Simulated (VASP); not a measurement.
# Al (Fm-3m) in VASP: further runs

Runs on Al. Level: PBE. Tasks: relaxation of cell and atoms, single point.

Program: VASP 6.6.1. These are calculated values, not measurements. Logs are shortened: lines on timing, memory, paths and dates and some standing lists are left out, and cuts for length are marked.

## 1. The cell of the first run

Symmetry: Fm-3m, No. 225, cubic system. Conventional cell: a = 4.050 Å, b = 4.050 Å, c = 4.050 Å, α = 90.00°, β = 90.00°, γ = 90.00°. Within 3.8 Å of Al (site symmetry m-3m) lie 12 Al at 2.86 Å.

## 2. Relaxation of cell and atoms, PBE

File INCAR:

```
PREC = Accurate
ENCUT = 500
EDIFF = 1E-7
ISMEAR = 1
SIGMA = 0.2
LREAL = False
LASPH = True
NELM = 120
ALGO = Normal
ISIF = 3
LWAVE = False
LCHARG = False
GGA = PE
IBRION = 2
NSW = 100
EDIFFG = -0.002
GGA_COMPAT = False
NELMIN = 4
```

File KPOINTS:

```
Automatic mesh
0
Gamma
  18 18 18
```

File POSCAR:

```
Al
1.0
    0.0000000000      2.0248050000      2.0248050000
    2.0248050000      0.0000000000      2.0248050000
    2.0248050000      2.0248050000      0.0000000000
Al
1
Direct
    0.0000000000      0.0000000000      0.0000000000
```

Potentials or basis: VASP PAW PBE potentials, release 64 (Al).

Launch:

```console
$ cat potpaw_PBE.64/Al/POTCAR > POTCAR
$ mpirun -np 1 vasp_std > vasp.out
```

OUTCAR:

```text
PREC = Accurate
   ENCUT = 500
   EDIFF = 1E-7
   ISMEAR = 1
   LREAL = False
   LASPH = True
   NELM = 120
   ISIF = 3
   GGA = PE
   IBRION = 2
   NSW = 100
   EDIFFG = -0.002
   NELMIN = 4

 ion  position               nearest neighbor table
   1  0.000  0.000  0.000-

  LATTYP: Found a face centered cubic cell.
 ALAT       =     4.0496100000

  Lattice vectors:

 A1 = (   0.0000000000,   2.0248050000,   2.0248050000)
 A2 = (   2.0248050000,   0.0000000000,   2.0248050000)
 A3 = (   2.0248050000,   2.0248050000,   0.0000000000)

Analysis of symmetry for initial positions (statically):
=====================================================================
 Subroutine PRICEL returns:
 Original cell was already a primitive cell.

 Routine SETGRP: Setting up the symmetry group for a
 face centered cubic supercell.

 Subroutine GETGRP returns: Found 48 space group operations
 (whereof 48 operations were pure point group operations)
 out of a pool of 48 trial point group operations.

The static configuration has the point symmetry O_h .

Analysis of symmetry for dynamics (positions and initial velocities):
=====================================================================
 Subroutine PRICEL returns:
 Original cell was already a primitive cell.

 Routine SETGRP: Setting up the symmetry group for a
 face centered cubic supercell.

 Subroutine GETGRP returns: Found 48 space group operations
 (whereof 48 operations were pure point group operations)
 out of a pool of 48 trial point group operations.

The dynamic configuration has the point symmetry O_h .

 Subroutine INISYM returns: Found 48 space group operations
 (whereof 48 operations are pure point group operations),
 and found     1 'primitive' translations

----------------------------------------------------------------------------------------

                                     Primitive cell

  volume of cell :      16.6027

  direct lattice vectors                    reciprocal lattice vectors
     0.000000000  2.024805000  2.024805000    -0.246937359  0.246937359  0.246937359
     2.024805000  0.000000000  2.024805000     0.246937359 -0.246937359  0.246937359
     2.024805000  2.024805000  0.000000000     0.246937359  0.246937359 -0.246937359

  length of vectors
     2.863506692  2.863506692  2.863506692     0.427708053  0.427708053  0.427708053

  position of ions in fractional coordinates (direct lattice)
     0.000000000  0.000000000  0.000000000

  ion indices of the primitive-cell ions
   primitive index   ion index
                 1           1

----------------------------------------------------------------------------------------

 KPOINTS: Automatic mesh

Automatic generation of k-mesh.
 Grid dimensions read from file:
 generate k-points for:   18   18   18

 Generating k-lattice:

  Cartesian coordinates                     Fractional coordinates (reciprocal lattice)
    -0.013718742  0.013718742  0.013718742     0.055555556  0.000000000  0.000000000
     0.013718742 -0.013718742  0.013718742     0.000000000  0.055555556  0.000000000
     0.013718742  0.013718742 -0.013718742     0.000000000  0.000000000  0.055555556

  Length of vectors
     0.023761558  0.023761558  0.023761558

  Shift w.r.t. Gamma in fractional coordinates (k-lattice)
     0.000000000  0.000000000  0.000000000

 Subroutine IBZKPT returns following result:
 ===========================================

 Found    195 irreducible k-points:

 Following reciprocal coordinates:
            Coordinates               Weight
  0.000000  0.000000  0.000000      1.000000
  0.055556  0.000000  0.000000      8.000000
  0.111111  0.000000  0.000000      8.000000
  0.166667  0.000000  0.000000      8.000000
  0.222222  0.000000  0.000000      8.000000
  0.277778  0.000000  0.000000      8.000000
[... 16 lines left out ...]
 -0.277778  0.055556  0.000000     24.000000
 -0.222222  0.055556  0.000000     24.000000
 [... further k-points ...]
   k-points           NKPTS =    195   k-points in BZ     NKDIM =    195   number of bands    NBANDS=      5
   number of dos      NEDOS =    301   number of ions     NIONS =      1
   total plane-waves  NPLWV =  13824
   dimension x,y,z NGX =    24 NGY =   24 NGZ =   24
   dimension x,y,z NGXF=    48 NGYF=   48 NGZF=   48
   ions per type =               1
   NGX,Y,Z   is equivalent  to a cutoff of  13.93, 13.93, 13.93 a.u.
   NGXF,Y,Z  is equivalent  to a cutoff of  27.87, 27.87, 27.87 a.u.
 SYSTEM =  unknown system
   PREC   = accura    normal or accurate (medium, high low for compatibility)
   ISTART =      0    job   : 0-new  1-cont  2-samecut
   ICHARG =      2    charge: 1-file 2-atom 10-const
   ISPIN  =      1    spin polarized calculation?
   LNONCOLLINEAR =      F non collinear calculations
   LSORBIT =      F    spin-orbit coupling
   LASPH  =      T    aspherical Exc in radial PAW
   ENCUT  =  500.0 eV  36.75 Ry    6.06 a.u.   5.22  5.22  5.22*2*pi/ulx,y,z
   NELM   =    120;   NELMIN=  4; NELMDL= -5     # of ELM steps
   EDIFF  = 0.1E-06   stopping-criterion for ELM
   LREAL  =      F    real-space projection
   EDIFFG = -.2E-02   stopping-criterion for IOM
   NSW    =    100    number of steps for IOM
   IBRION =      2    ionic relax: 0-MD 1-quasi-New 2-CG
   NFREE  =      1    steps in history (QN), initial steepest desc. (CG)
   ISIF   =      3    stress and relaxation
   ISYM   =      2    0-nonsym 1-usesym 2-fastsym
   POTIM  = 0.5000    time-step for ionic-motion
   TEBEG  =    0.0;   TEEND  =   0.0 temperature during run
   PSTRESS=    0.0 pullay stress
   NELECT =       3.0000    total number of electrons
   NUPDOWN=      -1.0000    fix difference up-down
   EMIN   =  10.00;   EMAX   =-10.00  energy-range for DOS
   EFERMI =   0.00;   METHOD = LEGACY
   ISMEAR =     1;   SIGMA  =   0.20  broadening in eV -4-tet -1-fermi 0-gaus
   EFERMI_NEDOS =   21; number of points for ismear=-14 and -15
   IALGO  =     38    algorithm
   IMIX   =      4    mixing-type and parameters
     AMIX     =   0.40;   BMIX     =  1.00
     AMIX_MAG =   1.60;   BMIX_MAG =  1.00
  volume/ion in A,a.u.               =      16.60       112.04
  Fermi-wavevector in a.u.,A,eV,Ry     =   0.925526  1.748991 11.654733  0.856599
  Thomas-Fermi vector in A             =   2.051390
   LORBIT       =      0    0 simple, 1 ext, 2 COOP (PROOUT), +10 PAW based schemes
   GGA     = PE    functional components
   LHFCALC =     F    Hartree Fock is set to
   AEXX    =    0.0000 exact exchange contribution
   IVDW    =     0    specifies the selected vdW correction
   LEPSILON=     F    determine dielectric tensor
   LRPA    =     F    only Hartree local field effects (RPA)
 conjugate gradient relaxation of ions
 non-spin polarized calculation
 Methfessel and Paxton  Order N= 1 SIGMA  =   0.20
  energy-cutoff  :      500.00
  volume of cell :       16.60
 maximum number of plane-waves:       444
 NGX is ok and might be reduce to    24

--------------------------------------- Ionic step        1  -------------------------------------------

 number of electron       3.0000000 magnetization

 Free energy of the ion-electron system (eV)
  ---------------------------------------------------
  ext. energy  EPLUGINS =         0.00000000
  ---------------------------------------------------
  free energy    TOTEN  =        -3.74348171 eV

  energy without entropy =       -3.74274330  energy(sigma->0) =       -3.74323557

------------------------ aborting loop because EDIFF is reached ----------------------------------------

  FORCE on cell =-STRESS in cart. coord.  units (eV):
  Direction    XX          YY          ZZ          XY          YZ          ZX
  --------------------------------------------------------------------------------------
  -------------------------------------------------------------------------------------
  Total       -0.0562194     -0.0562194     -0.0562194      0.0000000     -0.0000000      0.0000000
  in kB       -5.4252156     -5.4252156     -5.4252156      0.0000000     -0.0000000      0.0000000
  external PRESSURE =      -5.4252156 kB  Pullay stress =       0.0000000 kB
[... 55 lines left out ...]
  energy  without entropy=       -3.7428265956  energy(sigma->0) =       -3.74339579

--------------------------------------- Ionic step        3  -------------------------------------------

 number of electron       3.0000000 magnetization

 Free energy of the ion-electron system (eV)
  ---------------------------------------------------
  ext. energy  EPLUGINS =         0.00000000
  ---------------------------------------------------
  free energy    TOTEN  =        -3.74368432 eV

  energy without entropy =       -3.74284425  energy(sigma->0) =       -3.74340430

 E-fermi :   7.9990     XC(G=0): -10.1999

 val. band max:        7.9944679851   @ k =  -0.2778   0.2778   0.0556
 cond. band min:       8.0012746428   @ k =  -0.2778   0.5000   0.2222
 fundamental gap:      0.0068066577
 Fermi energy:         7.9989759812

 k-point     1 :       0.0000    0.0000    0.0000
  band No.  band energies     occupation
      1      -3.1309      2.00000
      2      20.6346      0.00000
      3      20.6346      0.00000
      4      20.6346      0.00000
      5      22.1335      0.00000

 k-point     2 :       0.0556    0.0000    0.0000
  band No.  band energies     occupation
      1      -3.0469      2.00000
      2      19.1173      0.00000
      3      20.3233      0.00000
      4      20.3233      0.00000
      5      22.5755      0.00000
[... 169 lines left out ...]
 k-point    24 :      -0.2222    0.0556    0.0000
  band No.  band energies     occupation
      1      -1.4886      2.00000
      2      11.8530     -0.00000
      3      17.3007      0.00000
      4      20.1539      0.00000
      5      21.9002      0.00000

 [... further k-points ...]

------------------------ aborting loop because EDIFF is reached ----------------------------------------

  FORCE on cell =-STRESS in cart. coord.  units (eV):
  Direction    XX          YY          ZZ          XY          YZ          ZX
  --------------------------------------------------------------------------------------
  -------------------------------------------------------------------------------------
  Total        0.0001789      0.0001789      0.0001789      0.0000000     -0.0000000      0.0000000
  in kB        0.0173851      0.0173851      0.0173851      0.0000000     -0.0000000      0.0000000
  external PRESSURE =       0.0173851 kB  Pullay stress =       0.0000000 kB
[... 16 lines left out ...]
  FREE ENERGIE OF THE ION-ELECTRON SYSTEM (eV)
  ---------------------------------------------------
  free  energy   TOTEN  =        -3.7436843226 eV

  energy  without entropy=       -3.7428442473  energy(sigma->0) =       -3.74340430

 reached required accuracy - stopping structural energy minimisation
```

Run time: 21 s. Hardware: 1 thread of Intel Xeon 8481C, shared host; peak memory 0.14 GiB.

What came out:

| Property | Result |
| --- | --- |
| Free energy | -3.7437 eV |
| Relaxed volume | 16.48 Å³/atom |
| Relaxed cell | a = 2.857 Å, b = 2.857 Å, c = 2.857 Å, α = 60.00°, β = 60.00°, γ = 60.00° |
| Space group after relaxing (to 0.1 Å) | Fm-3m (No. 225) |
| Energy gained by relaxing | 0.2 meV/atom |
| Ionic steps | 3 |
| Pressure after relaxing | 0.0 GPa |
| Band gap on the k mesh | zero (an odd number of electrons rules out a gap without spin polarisation) |

Step by step:
| step | energy change (eV) | largest force (eV/Å) | pressure (GPa) | volume (Å³) |
| --- | --- | --- | --- | --- |
| 1 | 0.0000 | 0.0000 | -0.54 | 16.60 |
| 2 | -0.0002 | 0.0000 | 0.08 | 16.47 |
| 3 | -0.0002 | 0.0000 | 0.00 | 16.48 |

Final structure:
```cif
data_structure
_symmetry_space_group_name_H-M 'P 1'
_symmetry_Int_Tables_number 1
_cell_length_a 2.8567
_cell_length_b 2.8567
_cell_length_c 2.8567
_cell_angle_alpha 60.000
_cell_angle_beta 60.000
_cell_angle_gamma 60.000
_cell_volume 16.48
loop_
_atom_site_label
_atom_site_type_symbol
_atom_site_fract_x
_atom_site_fract_y
_atom_site_fract_z
_atom_site_occupancy
Al1 Al 0.00000 0.00000 0.00000 1
```

Levels at points of the mesh, in eV from the Fermi level:
| k point | band 1 | band 2 | band 3 | band 4 | band 5 |
| --- | --- | --- | --- | --- | --- |
| (0.00, 0.00, 0.00) | -11.13 | 12.64 | 12.64 | 12.64 | 14.13 |
| (0.50, 0.00, 0.00) | -4.59 | -4.37 | 11.43 | 11.43 | 11.48 |
| (0.50, 0.50, 0.00) | -2.91 | -1.59 | 5.27 | 5.61 | 5.61 |

(Continued in part 2 of 2.)
